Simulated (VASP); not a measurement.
# Zn5O3 (P-6m2) in VASP: relaxation of cell and atoms with PBE

Aim: the relaxation of cell and atoms of Zn5O3 with PBE.

Program: VASP 6.6.1. These are calculated values, not measurements. Logs are shortened: lines on timing, memory, paths and dates and some standing lists are left out, and cuts for length are marked.

### Step 1. The cell of the first run

It takes space group P-6m2 (No. 187, hexagonal). The conventional cell has a = 3.200 Å, b = 3.200 Å, c = 11.700 Å, α = 90.00°, β = 90.00°, γ = 120.00°. Zn (site symmetry 3m) has 4 O at 1.85 to 2.30 Å within 2.5 Å. Zn (site symmetry -6m2) has 5 O at 1.85 to 2.30 Å within 2.5 Å. Within 3.4 Å of Zn (site symmetry 3m) lie 10 Zn at 2.60 to 3.20 Å and 3 O at 2.91 Å. Within 2.5 Å of O (site symmetry 3m) lie 4 Zn at 1.85 to 2.30 Å. Within 2.5 Å of O (site symmetry -6m2) lie 5 Zn at 1.85 to 2.30 Å.

### Step 2. Relaxation of cell and atoms, PBE

Contents of INCAR:

```
PREC     = Accurate       # precision mode
ENCUT    = 1340           # plane-wave cutoff, eV
EDIFF    = 1E-7           # SCF threshold, eV
ISMEAR   = 0              # smearing method
SIGMA    = 0.2            # smearing width, eV
LREAL    = False          # projectors in reciprocal space
LASPH    = True           # aspherical terms in the spheres
NELM     = 120            # most SCF steps
ALGO     = Normal         # electronic algorithm
ISIF     = 3              # what is computed and relaxed
LWAVE    = False          # write WAVECAR
LCHARG   = False          # write CHGCAR
GGA      = PE             # functional
IBRION   = 2              # ionic algorithm
NSW      = 36             # ionic steps
EDIFFG   = -0.08          # ionic threshold
GGA_COMPAT= False        
NELMIN   = 4
```

Contents of KPOINTS:

```
Automatic mesh
0
Gamma
  6 6 2
```

Contents of POSCAR:

```
Zn5O3
1.0
    3.2000000000      0.0000000000      0.0000000000
   -1.6000000000      2.7712812900      0.0000000000
    0.0000000000      0.0000000000     11.7000000000
Zn O
5 3
Direct
    0.3333333300      0.6666666700      0.1970000000
    0.0000000000      0.0000000000      0.0000000000
    0.3333333300      0.6666666700      0.8030000000
    0.6666666700      0.3333333300      0.6110000000
    0.6666666700      0.3333333300      0.3890000000
    0.0000000000      0.0000000000      0.1970000000
    0.3333333300      0.6666666700      0.0000000000
    0.0000000000      0.0000000000      0.8030000000
```

Potentials or basis: VASP PAW PBE potentials, release 64 (Zn, O_h).

Run with:

```
$ cat potpaw_PBE.64/Zn/POTCAR potpaw_PBE.64/O_h/POTCAR > POTCAR
$ mpirun -np 1 vasp_std > vasp.out
```

OUTCAR:

```text
PREC = Accurate
   ENCUT = 1340
   EDIFF = 1E-7
   ISMEAR = 0
   LREAL = False
   LASPH = True
   NELM = 120
   ISIF = 3
   GGA = PE
   IBRION = 2
   NSW = 36
   EDIFFG = -0.08
   NELMIN = 4

 ion  position               nearest neighbor table
   1  0.333  0.667  0.197-   6 1.85   6 1.85   6 1.85   5 2.91   5 2.91   5 2.91   2 2.95   2 2.95
                             2 2.95
   2  0.000  0.000  0.000-   7 1.85   7 1.85   7 1.85   1 2.95   3 2.95   3 2.95   1 2.95   3 2.95
                             1 2.95
   3  0.333  0.667  0.803-   8 1.85   8 1.85   8 1.85   4 2.91   4 2.91   4 2.91   2 2.95   2 2.95
                             2 2.95
   4  0.667  0.333  0.611-   5 2.60   3 2.91   3 2.91   3 2.91
   5  0.667  0.333  0.389-   4 2.60   1 2.91   1 2.91   1 2.91
   6  0.000  0.000  0.197-   1 1.85   1 1.85   1 1.85
   7  0.333  0.667  0.000-   2 1.85   2 1.85   2 1.85
   8  0.000  0.000  0.803-   3 1.85   3 1.85   3 1.85

  LATTYP: Found a hexagonal cell.
 ALAT       =     3.2000000000
 C/A-ratio  =     3.6562500000

  Lattice vectors:

 A1 = (   3.2000000000,   0.0000000000,   0.0000000000)
 A2 = (  -1.6000000000,   2.7712812900,   0.0000000000)
 A3 = (   0.0000000000,   0.0000000000,  11.7000000000)

Analysis of symmetry for initial positions (statically):
=====================================================================
 Subroutine PRICEL returns:
 Original cell was already a primitive cell.

 Routine SETGRP: Setting up the symmetry group for a
 hexagonal supercell.

 Subroutine GETGRP returns: Found 12 space group operations
 (whereof 12 operations were pure point group operations)
 out of a pool of 24 trial point group operations.

The static configuration has the point symmetry D_3h.

Analysis of symmetry for dynamics (positions and initial velocities):
=====================================================================
 Subroutine PRICEL returns:
 Original cell was already a primitive cell.

 Routine SETGRP: Setting up the symmetry group for a
 hexagonal supercell.

 Subroutine GETGRP returns: Found 12 space group operations
 (whereof 12 operations were pure point group operations)
 out of a pool of 24 trial point group operations.

The dynamic configuration has the point symmetry D_3h.

 Subroutine INISYM returns: Found 12 space group operations
 (whereof 12 operations are pure point group operations),
 and found     1 'primitive' translations

----------------------------------------------------------------------------------------

                                     Primitive cell

  volume of cell :     103.7568

  direct lattice vectors                    reciprocal lattice vectors
     3.200000000  0.000000000  0.000000000     0.312500000  0.180421959  0.000000000
    -1.600000000  2.771281290  0.000000000     0.000000000  0.360843919  0.000000000
     0.000000000  0.000000000 11.700000000     0.000000000  0.000000000  0.085470085

  length of vectors
     3.200000000  3.199999998 11.700000000     0.360843918  0.360843919  0.085470085

  position of ions in fractional coordinates (direct lattice)
     0.333333330  0.666666670  0.197000000
     0.000000000  0.000000000  0.000000000
     0.333333330  0.666666670  0.803000000
     0.666666670  0.333333330  0.611000000
     0.666666670  0.333333330  0.389000000
     0.000000000  0.000000000  0.197000000
     0.333333330  0.666666670  0.000000000
     0.000000000  0.000000000  0.803000000

  ion indices of the primitive-cell ions
   primitive index   ion index
                 1           1
                 2           2
                 3           3
                 4           4
                 5           5
                 6           6
                 7           7
                 8           8

----------------------------------------------------------------------------------------

 KPOINTS: Automatic mesh

Automatic generation of k-mesh.
 Grid dimensions read from file:
 generate k-points for:    6    6    2

 Generating k-lattice:

  Cartesian coordinates                     Fractional coordinates (reciprocal lattice)
     0.052083333  0.030070327  0.000000000     0.166666667  0.000000000  0.000000000
     0.000000000  0.060140653  0.000000000     0.000000000  0.166666667  0.000000000
     0.000000000  0.000000000  0.042735043     0.000000000  0.000000000  0.500000000

  Length of vectors
     0.060140653  0.060140653  0.042735043

  Shift w.r.t. Gamma in fractional coordinates (k-lattice)
     0.000000000  0.000000000  0.000000000

 Subroutine IBZKPT returns following result:
 ===========================================

 Found     14 irreducible k-points:

 Following reciprocal coordinates:
            Coordinates               Weight
  0.000000  0.000000  0.000000      1.000000
  0.166667  0.000000  0.000000      6.000000
  0.333333  0.000000  0.000000      6.000000
  0.500000  0.000000  0.000000      3.000000
  0.166667  0.166667  0.000000      6.000000
  0.333333  0.166667  0.000000     12.000000
  0.333333  0.333333  0.000000      2.000000
  0.000000  0.000000  0.500000      1.000000
  0.166667  0.000000  0.500000      6.000000
  0.333333  0.000000  0.500000      6.000000
  0.500000  0.000000  0.500000      3.000000
  0.166667  0.166667  0.500000      6.000000
  0.333333  0.166667  0.500000     12.000000
  0.333333  0.333333  0.500000      2.000000
   k-points           NKPTS =     14   k-points in BZ     NKDIM =     14   number of bands    NBANDS=     46
   number of dos      NEDOS =    301   number of ions     NIONS =      8
   total plane-waves  NPLWV = 224000
   dimension x,y,z NGX =    40 NGY =   40 NGZ =  140
   dimension x,y,z NGXF=    80 NGYF=   80 NGZF=  280
   ions per type =               5   3
   NGX,Y,Z   is equivalent  to a cutoff of  20.78, 20.78, 19.89 a.u.
   NGXF,Y,Z  is equivalent  to a cutoff of  41.56, 41.56, 39.79 a.u.
 SYSTEM =  unknown system
   PREC   = accura    normal or accurate (medium, high low for compatibility)
   ISTART =      0    job   : 0-new  1-cont  2-samecut
   ICHARG =      2    charge: 1-file 2-atom 10-const
   ISPIN  =      1    spin polarized calculation?
   LNONCOLLINEAR =      F non collinear calculations
   LSORBIT =      F    spin-orbit coupling
   LASPH  =      T    aspherical Exc in radial PAW
   ENCUT  = 1340.0 eV  98.49 Ry    9.92 a.u.   9.55  9.55 34.92*2*pi/ulx,y,z
   NELM   =    120;   NELMIN=  4; NELMDL= -5     # of ELM steps
   EDIFF  = 0.1E-06   stopping-criterion for ELM
   LREAL  =      F    real-space projection
   EDIFFG = -.8E-01   stopping-criterion for IOM
   NSW    =     36    number of steps for IOM
   IBRION =      2    ionic relax: 0-MD 1-quasi-New 2-CG
   NFREE  =      1    steps in history (QN), initial steepest desc. (CG)
   ISIF   =      3    stress and relaxation
   ISYM   =      2    0-nonsym 1-usesym 2-fastsym
   POTIM  = 0.5000    time-step for ionic-motion
   TEBEG  =    0.0;   TEEND  =   0.0 temperature during run
   PSTRESS=    0.0 pullay stress
   NELECT =      78.0000    total number of electrons
   NUPDOWN=      -1.0000    fix difference up-down
   EMIN   =  10.00;   EMAX   =-10.00  energy-range for DOS
   EFERMI =   0.00;   METHOD = LEGACY
   ISMEAR =     0;   SIGMA  =   0.20  broadening in eV -4-tet -1-fermi 0-gaus
   EFERMI_NEDOS =   21; number of points for ismear=-14 and -15
   IALGO  =     38    algorithm
   IMIX   =      4    mixing-type and parameters
     AMIX     =   0.40;   BMIX     =  1.00
     AMIX_MAG =   1.60;   BMIX_MAG =  1.00
  volume/ion in A,a.u.               =      12.97        87.52
  Fermi-wavevector in a.u.,A,eV,Ry     =   1.488564  2.812978 30.148104  2.215823
  Thomas-Fermi vector in A             =   2.601583
   LORBIT       =      0    0 simple, 1 ext, 2 COOP (PROOUT), +10 PAW based schemes
   GGA     = PE    functional components
   LHFCALC =     F    Hartree Fock is set to
   AEXX    =    0.0000 exact exchange contribution
   IVDW    =     0    specifies the selected vdW correction
   LEPSILON=     F    determine dielectric tensor
   LRPA    =     F    only Hartree local field effects (RPA)
 conjugate gradient relaxation of ions
 non-spin polarized calculation
 Gauss-broadening in eV      SIGMA  =   0.20
  energy-cutoff  :     1340.00
  volume of cell :      103.76
 maximum number of plane-waves:     11650
 NGX is ok and might be reduce to    40

--------------------------------------- Ionic step        1  -------------------------------------------

 number of electron      77.9999999 magnetization

 Free energy of the ion-electron system (eV)
  ---------------------------------------------------
  ext. energy  EPLUGINS =         0.00000000
  ---------------------------------------------------
  free energy    TOTEN  =       -25.85909304 eV

  energy without entropy =      -25.84769251  energy(sigma->0) =      -25.85339277

------------------------ aborting loop because EDIFF is reached ----------------------------------------

  FORCE on cell =-STRESS in cart. coord.  units (eV):
  Direction    XX          YY          ZZ          XY          YZ          ZX
  --------------------------------------------------------------------------------------
  -------------------------------------------------------------------------------------
  Total       14.5387822     14.5387821      8.6485471     -0.0000000     -0.0000000      0.0000000
  in kB      224.5030068    224.5030065    133.5479692     -0.0000000     -0.0000000      0.0000000
  external PRESSURE =     194.1846608 kB  Pullay stress =       0.0000000 kB
[... 107 lines left out ...]
  FREE ENERGIE OF THE ION-ELECTRON SYSTEM (eV)
  ---------------------------------------------------
  free  energy   TOTEN  =       -26.7836931561 eV

  energy  without entropy=      -26.7664362498  energy(sigma->0) =      -26.77506470

 E-fermi :   1.4818     XC(G=0): -10.0906

 val. band max:        1.4337953606   @ k =   0.5000   0.0000   0.5000
 cond. band min:       1.5417293265   @ k =   0.5000   0.0000   0.0000
 fundamental gap:      0.1079339659
 Fermi energy:         1.4818301928

 k-point     1 :       0.0000    0.0000    0.0000
  band No.  band energies     occupation
      1     -17.3714      2.00000
      2     -17.1907      2.00000
      3     -16.6460      2.00000
      4      -5.7387      2.00000
      5      -5.7387      2.00000
      6      -5.7318      2.00000
[... 675 lines left out ...]
     45       6.9287      0.00000
     46       8.1217      0.00000

[... ionic steps 4 to 11 ...]

--------------------------------------- Ionic step       12  -------------------------------------------

 number of electron      78.0000007 magnetization

------------------------ aborting loop because EDIFF is reached ----------------------------------------
[... 79 lines left out ...]
--------------------------------------- Ionic step       14  -------------------------------------------

 number of electron      78.0000004 magnetization

 Free energy of the ion-electron system (eV)
  ---------------------------------------------------
  ext. energy  EPLUGINS =         0.00000000
  ---------------------------------------------------
  free energy    TOTEN  =       -26.90962541 eV

  energy without entropy =      -26.89803037  energy(sigma->0) =      -26.90382789

 E-fermi :   1.4706     XC(G=0):  -9.9479

 val. band max:        1.4562722349   @ k =   0.5000   0.0000   0.5000
 cond. band min:       1.4887346453   @ k =   0.0000   0.0000   0.5000
 fundamental gap:      0.0324624104
 Fermi energy:         1.4705694263

 k-point     1 :       0.0000    0.0000    0.0000
  band No.  band energies     occupation
      1     -17.6052      2.00000
      2     -17.2908      2.00000
      3     -16.9694      2.00000
      4      -5.8270      2.00000
      5      -5.8270      2.00000
      6      -5.8176      2.00000
[... 710 lines left out ...]
  FREE ENERGIE OF THE ION-ELECTRON SYSTEM (eV)
  ---------------------------------------------------
  free  energy   TOTEN  =       -26.9096254054 eV

  energy  without entropy=      -26.8980303706  energy(sigma->0) =      -26.90382789

 reached required accuracy - stopping structural energy minimisation
```

Wall time 45 min (1 thread of Intel Xeon Platinum 8488C (Sapphire Rapids), shared host); peak memory 0.71 GiB.

What came out:

| Item | Value |
| --- | --- |
| Free energy | -26.9096 eV |
| Relaxed volume | 15.92 Å³/atom |
| Relaxed cell | a = 3.343 Å, b = 3.343 Å, c = 13.163 Å, α = 90.00°, β = 90.00°, γ = 120.00° |
| Space group after relaxing (to 0.1 Å) | P-6m2 (No. 187) |
| Energy gained by relaxing | 131.3 meV/atom |
| Ionic steps | 14 |
| Pressure after relaxing | 0.0 GPa |
| Largest force after relaxing | 0.075 eV/Å |
| Band gap on the k mesh | zero (bands 39 and 40 overlap by 1.68 eV) |

Forces in eV/Å, atoms in the order of the input:
```
Zn   0.000  0.000 -0.019
Zn   0.000  0.000  0.000
Zn   0.000  0.000  0.019
Zn   0.000  0.000  0.075
Zn   0.000  0.000 -0.075
O    0.000  0.000 -0.048
O    0.000  0.000  0.000
O    0.000  0.000  0.048
```

Step by step:
```
step  energy change (eV)  largest force (eV/Å)  pressure (GPa)  volume (Å³)
   1              0.0000                0.5354           19.42       103.76
   2             -0.7440                0.2848           -5.46       129.15
   3             -0.9246                0.3368            0.22       120.07
   4             -0.9245                0.3344           -0.05       120.41
   5             -0.9491                0.2635           -0.05       120.89
   6             -0.9973                0.1854           -0.01       122.27
   7             -0.9772                0.3789            0.64       124.83
   8             -1.0072                0.2688            0.18       123.28
   9             -1.0221                0.2113            0.17       124.21
  10             -1.0397                0.1093            0.20       126.81
  11             -1.0422                0.1050           -0.83       128.49
  12             -1.0429                0.1052           -0.52       127.95
  13             -1.0468                0.0853           -0.32       127.75
  14             -1.0505                0.0750            0.00       127.39
```

Final structure:
```xyz
8
Lattice="3.3429 0.0000 0.0000 -1.6714 2.8950 0.0000 0.0000 0.0000 13.1629" Properties=species:S:1:pos:R:3 pbc="T T T"
Zn    0.0000    1.9300    2.4517
Zn   -1.6714    2.8950    0.0000
Zn    0.0000    1.9300   10.7112
Zn    1.6714    0.9650    7.9320
Zn    1.6714    0.9650    5.2310
O     0.0000    0.0000    2.4288
O     0.0000    1.9300    0.0000
O     0.0000    0.0000   10.7342
```

Caveat: the k points lie up to 0.36 Å⁻¹ apart in the final cell, too coarse for converged energies and pressures of a metal; the volume moved by over 15 % at a fixed basis, so the end points are rough; the relaxation stopped at a loose force limit of 0.08 eV/Å, so its end isn't a converged minimum.

The gap in the log of VASP goes by the Fermi energy; the results here count the filled bands.